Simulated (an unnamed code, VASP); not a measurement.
**CdI2: VASP beside the unnamed code**

```
Cd I
1.0
     4.23312    0.00000    0.00000
    -2.11656    3.66599    0.00000
     0.00000    0.00000   21.48106
Cd I
1 2
Direct
  0.00000 0.00000 0.50000
  0.33333 0.66667 0.58103
  0.66667 0.33333 0.41897
```

Alike in both runs: task relaxation of the atoms; functional PBE; dispersion D3(BJ); k mesh 9 × 9 × 1; occupations gaussian, width 0.05 eV; no spin polarisation.

|  | VASP | unnamed code |
| --- | --- | --- |
| version | VASP 6.6.1 | unnamed code |
| potentials or method | VASP PAW PBE potentials, release 64 (Cd, I) | scalar-relativistic, plane waves, PAW |
| plane-wave cutoff (eV) | 450 | 420 |
| valence electrons in the cell | 26 | 54 |

The unnamed code gave:

| Property | Result |
| --- | --- |
| gap on the k mesh at the Fermi level, each at its own relaxed structure (eV) | 2.49 |

**Question.** Which values does VASP return?

**Answer.** gap on the k mesh at the Fermi level, each at its own relaxed structure (eV): 2.48.

VASP's potentials hold 26 valence electrons a cell and the unnamed code's 54, so a difference there can come from the potentials and not from the codes. The unnamed code's warnings: published levels not confirmed.

Spin-orbit coupling is off throughout. Noted on VASP's run: the relaxation stopped at its first step, so nothing moved.

How long it took:

|  | VASP | unnamed code |
| --- | --- | --- |
| wall time | not given | 40 s |
| run on | 1 core | 1 thread |
| processor | AMD EPYC 7R43 (Zen 3) | Arm Neoverse N1 |
| launch command | `mpirun -np 1 vasp_std > vasp.out` | `dft run input.yaml --threads 1 --pin off --max-ram 2211MiB --backend cpu --events-out ev --progress --plain --runs-dir out` |

Each time is that of a single run on a shared host, so it is rough. The unnamed code's time covers its whole relaxation, of 2 steps. The unnamed code was a development build.
